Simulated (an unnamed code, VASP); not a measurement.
One calculation of Cu, two programs

```
CELL_PARAMETERS angstrom
2.48610 0.00000 0.00000
-1.24305 2.15303 0.00000
0.00000 0.00000 4.07305
ATOMIC_POSITIONS crystal
Cu 0.33333 0.66667 0.25000
Cu 0.66667 0.33333 0.75000
```

Alike in both runs: functional LDA; k mesh 14 × 14 × 8; occupations fermi-dirac, width 0.1 eV; no spin polarisation.

The unnamed code relaxed the structure, and its values are those at the end. VASP's run is a single point on that final structure, the one shown.

|  | VASP | unnamed code |
| --- | --- | --- |
| version | VASP 6.6.1 | unnamed code |
| potentials or method | VASP PAW LDA potentials, release 64 (Cu), cutoff 520 eV | plane waves (420 eV) with PAW, scalar-relativistic |
| valence electrons in the cell | 22 | 38 |

The unnamed code gave:

```
pressure (GPa) : 0.0
```

Problem. Estimate VASP's values.

Solution. Pressure (GPa): 1.2.

LDA's correlation is that of Perdew and Zunger in VASP and of Perdew and Wang (1992) in the unnamed code. VASP's potentials hold 22 valence electrons a cell and the unnamed code's 38, so a difference there can come from the potentials and not from the codes.
